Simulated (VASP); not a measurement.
Write the native input for VASP 6.6.1 that does the following.

- Task: single point
- Functional: PBE
- Potentials or basis: VASP PAW PBE potentials, release 64 (Ta_pv)
- Cutoff: 500 eV
- k mesh: 11 × 11 × 11
- Occupations: fermi-dirac, width 0.05 eV
- Spin: no spin polarisation
- Dipole correction: no
- Further INCAR settings: ALGO = Normal; EDIFF = 1e-06; NBANDS = 12

The structure of Ta lies in POSCAR:

```
Ta
1.0
   -1.6584466782      1.6584466782      1.6584466782
    1.6584466782     -1.6584466782      1.6584466782
    1.6584466782      1.6584466782     -1.6584466782
Ta
1
Direct
    0.0000000000      0.0000000000      0.0000000000
```

These files were run (other wordings do the same):

INCAR

```
SYSTEM = Ta
ALGO = Normal
EDIFF = 1E-6
ENCUT = 500
GGA = PE
GGA_COMPAT = .FALSE.
ISIF = 2
ISMEAR = -1
LASPH = .TRUE.
LCHARG = .FALSE.
LREAL = .FALSE.
LWAVE = .FALSE.
NBANDS = 12
NELM = 120
PREC = Accurate
SIGMA = 0.05
```

KPOINTS

```
k-points
0
G
  11 11 11
  0 0 0
```

Potentials or basis: VASP PAW PBE potentials, release 64 (Ta_pv).

Launch:

```bash
$ cat potpaw_PBE.64/Ta_pv/POTCAR > POTCAR
$ mpirun -np 1 vasp_std > vasp.out
```

Results of the run:

```yaml
Pressure: 0.1 GPa
Band_gap_on_the_k_mesh: zero (an odd number of electrons rules out a gap without spin polarisation)
```

Caveat: spin-orbit coupling is left out, which moves the levels of the heavy elements.

Wall time 9.5 s on 1 thread of Intel Xeon 8481C, on a shared host, peak memory 0.14 GiB.
